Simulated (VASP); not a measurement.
# Te2Mo in VASP: further runs

Te2Mo is run at these levels: PBE+D3(BJ); tasks: single point.

Program: VASP 6.6.1. These are calculated values, not measurements. Logs are shortened: lines on timing, memory, paths and dates and some standing lists are left out, and cuts for length are marked.

## Step 1: The cell of the first run

The cell holds a slab with vacuum, 6 atoms: a = 3.444 Å, b = 3.444 Å, c = 25.011 Å, α = 90.00°, β = 90.00°, γ = 120.00°.

## Step 2: Single point, PBE+D3(BJ) (layers slid over each other)

The input, INCAR:

```
SYSTEM = Te2Mo
PREC = Accurate ; ENCUT = 400
EDIFF = 1E-6 ; ISMEAR = 0
SIGMA = 0.1 ; LREAL = .FALSE.
LASPH = .TRUE. ; NELM = 120
ALGO = Normal ; ISIF = 2
LWAVE = .FALSE. ; LCHARG = .FALSE.
LDIPOL = .TRUE. ; IDIPOL = 3
DIPOL = 0.5 0.5 0.405 ; GGA = PE
IVDW = 12 ; NBANDS = 35
GGA_COMPAT = .FALSE. ; NELMDL = -8
```

The input, KPOINTS:

```
Automatic mesh
0
G
  12 12 1
  0 0 0
```

The input, POSCAR:

```
Te2Mo
1.0
    3.4444289651      0.0000000000      0.0000000000
   -1.7222144826      2.9829629853      0.0000000000
    0.0000000000      0.0000000000     25.0106133632
Mo Te
2 4
Direct
    0.0000000000      0.0000000000      0.2549978782
   -0.3333333333      0.5000000000      0.5542830886
    0.3333333333      0.6666666667      0.3300721402
    0.6666666667      0.3333333333      0.1799236162
    0.0000000000      1.1666666667      0.6293573506
    0.3333333333      0.8333333333      0.4792088266
```

Potentials or basis: VASP PAW PBE potentials, release 64 (Mo_sv, Te).

Launch:

```bash
$ cat potpaw_PBE.64/Mo_sv/POTCAR potpaw_PBE.64/Te/POTCAR > POTCAR
$ mpirun -np 1 vasp_std > vasp.out
```

OUTCAR:

```text
SYSTEM = Te2Mo
   PREC = Accurate
   ENCUT = 400
   EDIFF = 1E-6
   ISMEAR = 0
   LREAL = .FALSE.
   LASPH = .TRUE.
   NELM = 120
   ISIF = 2
   GGA = PE
   IVDW = 12
   NELMDL = -8
 IVDW          = 12

 ion  position               nearest neighbor table
   1  0.000  0.000  0.255-   3 2.74   4 2.74   4 2.74   3 2.74   4 2.74   3 2.74
   2  0.667  0.500  0.554-   6 2.74   5 2.74   5 2.74   6 2.74   5 2.74   6 2.74
   3  0.333  0.667  0.330-   1 2.74   1 2.74   1 2.74
   4  0.667  0.333  0.180-   1 2.74   1 2.74   1 2.74
   5  0.000  0.167  0.629-   2 2.74   2 2.74   2 2.74
   6  0.333  0.833  0.479-   2 2.74   2 2.74   2 2.74

  LATTYP: Found a hexagonal cell.
 ALAT       =     3.4444289651
 C/A-ratio  =     7.2611784469

  Lattice vectors:

 A1 = (   3.4444289651,   0.0000000000,   0.0000000000)
 A2 = (  -1.7222144826,   2.9829629853,   0.0000000000)
 A3 = (   0.0000000000,   0.0000000000,  25.0106133632)

Analysis of symmetry for initial positions (statically):
=====================================================================
 Subroutine PRICEL returns:
 Original cell was already a primitive cell.

 Routine SETGRP: Setting up the symmetry group for a
 hexagonal supercell.

 Subroutine GETGRP returns: Found  2 space group operations
 (whereof  1 operations were pure point group operations)
 out of a pool of 24 trial point group operations.

The static configuration has the point symmetry C_1 .
 The point group associated with its full space group is S_2 .

Analysis of symmetry for dynamics (positions and initial velocities):
=====================================================================
 Subroutine PRICEL returns:
 Original cell was already a primitive cell.

 Routine SETGRP: Setting up the symmetry group for a
 hexagonal supercell.

 Subroutine GETGRP returns: Found  2 space group operations
 (whereof  1 operations were pure point group operations)
 out of a pool of 24 trial point group operations.

The dynamic configuration has the point symmetry C_1 .
 The point group associated with its full space group is S_2 .

 Subroutine INISYM returns: Found  2 space group operations
 (whereof  1 operations are pure point group operations),
 and found     1 'primitive' translations

----------------------------------------------------------------------------------------

                                     Primitive cell

  volume of cell :     256.9742

  direct lattice vectors                    reciprocal lattice vectors
     3.444428965  0.000000000  0.000000000     0.290323885  0.167618573  0.000000000
    -1.722214483  2.982962985  0.000000000     0.000000000  0.335237147  0.000000000
     0.000000000  0.000000000 25.010613363     0.000000000  0.000000000  0.039983026

  length of vectors
     3.444428965  3.444428965 25.010613363     0.335237147  0.335237147  0.039983026

  position of ions in fractional coordinates (direct lattice)
     0.000000000  0.000000000  0.254997878
     0.666666667  0.500000000  0.554283089
     0.333333333  0.666666667  0.330072140
     0.666666667  0.333333333  0.179923616
     0.000000000  0.166666667  0.629357351
     0.333333333  0.833333333  0.479208827

  ion indices of the primitive-cell ions
   primitive index   ion index
                 1           1
                 2           2
                 3           3
                 4           4
                 5           5
                 6           6

----------------------------------------------------------------------------------------

 KPOINTS: Automatic mesh

Automatic generation of k-mesh.
 Grid dimensions read from file:
 generate k-points for:   12   12    1

 Generating k-lattice:

  Cartesian coordinates                     Fractional coordinates (reciprocal lattice)
     0.024193657  0.013968214  0.000000000     0.083333333  0.000000000  0.000000000
     0.000000000  0.027936429  0.000000000     0.000000000  0.083333333  0.000000000
     0.000000000  0.000000000  0.039983026     0.000000000  0.000000000  1.000000000

  Length of vectors
     0.027936429  0.027936429  0.039983026

  Shift w.r.t. Gamma in fractional coordinates (k-lattice)
     0.000000000  0.000000000  0.000000000

 Subroutine IBZKPT returns following result:
 ===========================================

 Found     74 irreducible k-points:

 Following reciprocal coordinates:
            Coordinates               Weight
  0.000000  0.000000  0.000000      1.000000
  0.083333 -0.000000  0.000000      2.000000
  0.000000  0.083333  0.000000      2.000000
 -0.083333  0.083333  0.000000      2.000000
  0.166667  0.000000  0.000000      2.000000
  0.000000  0.166667  0.000000      2.000000
[... 16 lines left out ...]
  0.166667  0.083333  0.000000      2.000000
 -0.083333  0.250000  0.000000      2.000000
 [... further k-points ...]
   k-points           NKPTS =     74   k-points in BZ     NKDIM =     74   number of bands    NBANDS=     35
   number of dos      NEDOS =    301   number of ions     NIONS =      6
   total plane-waves  NPLWV =  96768
   dimension x,y,z NGX =    24 NGY =   24 NGZ =  168
   dimension x,y,z NGXF=    48 NGYF=   48 NGZF=  336
   ions per type =               2   4
   NGX,Y,Z   is equivalent  to a cutoff of  11.58, 11.58, 11.17 a.u.
   NGXF,Y,Z  is equivalent  to a cutoff of  23.17, 23.17, 22.33 a.u.
 SYSTEM =  Te2Mo
   PREC   = accura    normal or accurate (medium, high low for compatibility)
   ISTART =      0    job   : 0-new  1-cont  2-samecut
   ICHARG =      2    charge: 1-file 2-atom 10-const
   ISPIN  =      1    spin polarized calculation?
   LNONCOLLINEAR =      F non collinear calculations
   LSORBIT =      F    spin-orbit coupling
   LASPH  =      T    aspherical Exc in radial PAW
   ENCUT  =  400.0 eV  29.40 Ry    5.42 a.u.   5.62  5.62 40.79*2*pi/ulx,y,z
   NELM   =    120;   NELMIN=  2; NELMDL= -8     # of ELM steps
   EDIFF  = 0.1E-05   stopping-criterion for ELM
   LREAL  =      F    real-space projection
   EDIFFG = 0.1E-04   stopping-criterion for IOM
   NSW    =      0    number of steps for IOM
   IBRION =     -1    ionic relax: 0-MD 1-quasi-New 2-CG
   NFREE  =      0    steps in history (QN), initial steepest desc. (CG)
   ISIF   =      2    stress and relaxation
   ISYM   =      2    0-nonsym 1-usesym 2-fastsym
   POTIM  = 0.5000    time-step for ionic-motion
   TEBEG  =    0.0;   TEEND  =   0.0 temperature during run
   PSTRESS=    0.0 pullay stress
   NELECT =      52.0000    total number of electrons
   NUPDOWN=      -1.0000    fix difference up-down
   EMIN   =  10.00;   EMAX   =-10.00  energy-range for DOS
   EFERMI =   0.00;   METHOD = LEGACY
   ISMEAR =     0;   SIGMA  =   0.10  broadening in eV -4-tet -1-fermi 0-gaus
   EFERMI_NEDOS =   21; number of points for ismear=-14 and -15
   IALGO  =     38    algorithm
   IMIX   =      4    mixing-type and parameters
     AMIX     =   0.40;   BMIX     =  1.00
     AMIX_MAG =   1.60;   BMIX_MAG =  1.00
  volume/ion in A,a.u.               =      42.83       289.02
  Fermi-wavevector in a.u.,A,eV,Ry     =   0.961124  1.816261 12.568511  0.923760
  Thomas-Fermi vector in A             =   2.090469
   LORBIT       =      0    0 simple, 1 ext, 2 COOP (PROOUT), +10 PAW based schemes
   GGA     = PE    functional components
   LHFCALC =     F    Hartree Fock is set to
   AEXX    =    0.0000 exact exchange contribution
   IVDW    =    12    specifies the selected vdW correction
   LEPSILON=     F    determine dielectric tensor
   LRPA    =     F    only Hartree local field effects (RPA)
 non-spin polarized calculation
 Gauss-broadening in eV      SIGMA  =   0.10
  energy-cutoff  :      400.00
  volume of cell :      256.97
 maximum number of plane-waves:      4737
   NGX = 11   NGY = 11   NGZ = 81

 dipolmoment           0.000000      0.000000      0.000001 electrons x Angstroem

 number of electron      52.0000002 magnetization

 dipolmoment           0.000000      0.000000     -0.000000 electrons x Angstroem

 Free energy of the ion-electron system (eV)
  ---------------------------------------------------
  ext. energy  EPLUGINS =         0.00000000
  ---------------------------------------------------
  free energy    TOTEN  =       -34.92996478 eV

  energy without entropy =      -34.92049527  energy(sigma->0) =      -34.92523002

 E-fermi :   3.2874     XC(G=0):  -6.5347

 val. band max:        3.2477535053   @ k =   0.2500   0.2500   0.0000
 cond. band min:       3.3038869512   @ k =   0.2500   0.2500   0.0000
 fundamental gap:      0.0561334460
 Fermi energy:         3.2874335908

 k-point     1 :       0.0000    0.0000    0.0000
  band No.  band energies     occupation
      1     -57.9779      2.00000
      2     -57.9779      2.00000
      3     -32.1338      2.00000
      4     -32.1337      2.00000
      5     -32.0121      2.00000
      6     -32.0120      2.00000
[... 27 lines left out ...]
     34       7.0839      0.00000
     35       7.1046      0.00000

 k-point     2 :       0.0833   -0.0000    0.0000
  band No.  band energies     occupation
      1     -57.9771      2.00000
      2     -57.9771      2.00000
      3     -32.1314      2.00000
      4     -32.1313      2.00000
      5     -32.0222      2.00000
      6     -32.0222      2.00000
[... 27 lines left out ...]
     34       6.9099      0.00000
     35       6.9311      0.00000

 k-point     3 :       0.0000    0.0833    0.0000
  band No.  band energies     occupation
      1     -57.9771      2.00000
      2     -57.9771      2.00000
      3     -32.1314      2.00000
      4     -32.1314      2.00000
      5     -32.0222      2.00000
      6     -32.0222      2.00000
[... 27 lines left out ...]
     34       6.9290      0.00000
     35       6.9311      0.00000

 k-point     4 :      -0.0833    0.0833    0.0000
  band No.  band energies     occupation
      1     -57.9771      2.00000
      2     -57.9771      2.00000
      3     -32.1315      2.00000
      4     -32.1313      2.00000
      5     -32.0227      2.00000
      6     -32.0226      2.00000
[... 27 lines left out ...]
     34       6.9308      0.00000
     35       6.9332      0.00000

 k-point     5 :       0.1667    0.0000    0.0000
  band No.  band energies     occupation
      1     -57.9747      2.00000
      2     -57.9747      2.00000
      3     -32.1253      2.00000
      4     -32.1252      2.00000
      5     -32.0512      2.00000
      6     -32.0511      2.00000
[... 638 lines left out ...]
 k-point    22 :      -0.1667    0.0833    0.0000
  band No.  band energies     occupation
      1     -57.9755      2.00000
      2     -57.9755      2.00000
      3     -32.1272      2.00000
      4     -32.1271      2.00000
      5     -32.0417      2.00000
      6     -32.0417      2.00000
[... 27 lines left out ...]
     34       6.4446      0.00000
     35       7.1724      0.00000

 k-point    23 :       0.1667    0.0833    0.0000
  band No.  band energies     occupation
      1     -57.9727      2.00000
      2     -57.9727      2.00000
      3     -32.1200      2.00000
      4     -32.1199      2.00000
      5     -32.0741      2.00000
      6     -32.0740      2.00000
[... 27 lines left out ...]
     34       6.1272      0.00000
     35       7.6139      0.00000

 k-point    24 :      -0.0833    0.2500    0.0000
  band No.  band energies     occupation
      1     -57.9727      2.00000
      2     -57.9727      2.00000
      3     -32.1200      2.00000
      4     -32.1199      2.00000
      5     -32.0743      2.00000
      6     -32.0743      2.00000
[... 27 lines left out ...]
     34       6.1771      0.00000
     35       7.6140      0.00000

 [... further k-points ...]

------------------------ aborting loop because EDIFF is reached ----------------------------------------

 vacuum level on the upper side and lower side of the slab       (xc-potential included)        -0.138        -0.138

 Edisp (eV)   -2.79358

 E8    (eV) :    -1.3210

  FORCE on cell =-STRESS in cart. coord.  units (eV):
  Direction    XX          YY          ZZ          XY          YZ          ZX
  --------------------------------------------------------------------------------------
  -------------------------------------------------------------------------------------
  Total      -0.42895    -0.34258    -0.13759     0.00884     0.25726    -0.20760
  in kB      -2.67443    -2.13591    -0.85784     0.05513     1.60394    -1.29431
  external pressure =       -1.89 kB  Pullay stress =        0.00 kB

 VOLUME and BASIS-vectors are now :
 -----------------------------------------------------------------------------
  energy-cutoff  :      400.00
  volume of cell :      256.97
      direct lattice vectors                 reciprocal lattice vectors
     3.444428965  0.000000000  0.000000000     0.290323885  0.167618573  0.000000000
    -1.722214483  2.982962985  0.000000000     0.000000000  0.335237147  0.000000000
     0.000000000  0.000000000 25.010613363     0.000000000  0.000000000  0.039983026

 POSITION                                       TOTAL-FORCE (eV/Angst)
 -----------------------------------------------------------------------------------
      0.00000      0.00000      6.37765         0.016109     -0.017003     -0.032811
      1.43518      1.49148     13.86296        -0.016109      0.017003      0.032811
     -0.00000      1.98864      8.25531         0.023795     -0.034562     -0.017255
      1.72221      0.99432      4.50000        -0.000152     -0.000130      0.016929
     -0.28704      0.49716     15.74061         0.000152      0.000130     -0.016929
     -0.28704      2.48580     11.98531        -0.023795      0.034562      0.017255
 -----------------------------------------------------------------------------------
    total drift:                                0.000000     -0.000000     -0.000027

  FREE ENERGIE OF THE ION-ELECTRON SYSTEM (eV)
  ---------------------------------------------------
  free  energy   TOTEN  =       -37.7235408167 eV

  energy  without entropy=      -37.7140713022  energy(sigma->0) =      -37.71880606

 vacuum level on the upper side and lower side of the slab         7.389         7.389
```

Wall time 22 min (1 thread of Oxide Virtual Turin-like, shared host); peak memory 0.51 GiB.

What came out:

```yaml
Free_energy: -37.7235 eV
Largest_force: 0.045 eV/Å
Band_gap_on_the_k_mesh: zero (bands 26 and 27 overlap by 0.08 eV)
Dispersion_energy_per_atom: -0.466 eV
```

Forces on the atoms (eV/Å):
```
Mo   0.016 -0.017 -0.033
Mo  -0.016  0.017  0.033
Te   0.024 -0.035 -0.017
Te   0.000  0.000  0.017
Te   0.000  0.000 -0.017
Te  -0.024  0.035  0.017
```

Levels at points of the mesh, in eV from the Fermi level:
| k point | band 22 | band 23 | band 24 | band 25 | band 26 | band 27 | band 28 | band 29 | band 30 | band 31 |
| --- | --- | --- | --- | --- | --- | --- | --- | --- | --- | --- |
| (0.00, 0.00, 0.00) | -1.06 | -0.68 | -0.68 | -0.68 | -0.68 | 1.66 | 1.67 | 1.72 | 1.74 | 3.50 |
| (0.50, 0.00, 0.00) | -2.15 | -2.02 | -1.77 | -0.52 | -0.47 | 0.90 | 0.90 | 0.94 | 1.18 | 2.93 |
| (0.00, 0.50, 0.00) | -2.18 | -2.01 | -1.89 | -0.54 | -0.45 | 0.90 | 0.90 | 0.98 | 1.17 | 2.91 |
| (0.50, 0.50, 0.00) | -2.16 | -2.03 | -1.72 | -0.54 | -0.45 | 0.90 | 0.90 | 0.94 | 1.17 | 2.81 |

Caveat: the cell differs from its parent crystal (layers slid over each other); spin-orbit coupling is left out, which moves the levels of the heavy elements.

## Step 3: Single point, PBE+D3(BJ) (layers slid over each other)

The input, INCAR:

```
PREC = Accurate ; ENCUT = 400
EDIFF = 1E-6 ; ISMEAR = 0
SIGMA = 0.1 ; LREAL = False
LASPH = True ; NELM = 120
ALGO = Normal ; ISIF = 2
LWAVE = False ; LCHARG = False
LDIPOL = True ; IDIPOL = 3
DIPOL = 0.5 0.5 0.405 ; GGA = PE
IVDW = 12 ; NBANDS = 35
GGA_COMPAT = False ; NELMDL = -8
```

The input, KPOINTS:

```
regular mesh
0
Gamma
  12 12 1
```

The input, POSCAR:

```
Te2Mo
1.0
    3.4444289651      0.0000000000      0.0000000000
   -1.7222144826      2.9829629853      0.0000000000
    0.0000000000      0.0000000000     25.0106133632
Mo Te
2 4
Direct
    0.0000000000      0.0000000000      0.2549978782
   -0.1666666667      1.0000000000      0.5542830886
    0.3333333333      0.6666666667      0.3300721402
    0.6666666667      0.3333333333      0.1799236162
    0.1666666667      1.6666666667      0.6293573506
    0.5000000000      1.3333333333      0.4792088266
```

Potentials or basis: VASP PAW PBE potentials, release 64 (Mo_sv, Te).

Launch:

```bash
$ cat potpaw_PBE.64/Mo_sv/POTCAR potpaw_PBE.64/Te/POTCAR > POTCAR
$ mpirun -np 1 vasp_std > vasp.out
```

It took 23 min on 1 thread of Oxide Virtual Turin-like, shared host; peak memory 0.51 GiB.

It converged, with:

```yaml
Free_energy: -37.7708 eV
Largest_force: 0.085 eV/Å
Band_gap_on_the_k_mesh: zero (bands 26 and 27 overlap by 0.04 eV)
Dispersion_energy_per_atom: -0.466 eV
```

Forces on the atoms (eV/Å):
```
Mo   0.001  0.009  0.009
Mo  -0.001 -0.009 -0.009
Te  -0.012  0.013  0.083
Te   0.000  0.000  0.015
Te   0.000  0.000 -0.015
Te   0.012 -0.013 -0.083
```

Levels at points of the mesh, in eV from the Fermi level:
```csv
k point,band 22,band 23,band 24,band 25,band 26,band 27,band 28,band 29,band 30,band 31
"(0.00, 0.00, 0.00)",-1.09,-0.69,-0.69,-0.69,-0.69,1.65,1.69,1.70,1.73,3.49
"(0.50, 0.00, 0.00)",-2.18,-2.04,-1.80,-0.54,-0.46,0.89,0.89,0.93,1.16,2.78
"(0.00, 0.50, 0.00)",-2.22,-2.04,-1.84,-0.53,-0.48,0.89,0.89,0.99,1.14,2.72
"(0.50, 0.50, 0.00)",-2.33,-2.03,-1.94,-0.54,-0.46,0.89,0.89,1.06,1.09,2.73
```

Caveat: the cell differs from its parent crystal (layers slid over each other); spin-orbit coupling is left out, which moves the levels of the heavy elements.

The gap in the log of VASP goes by the Fermi energy; the results here count the filled bands.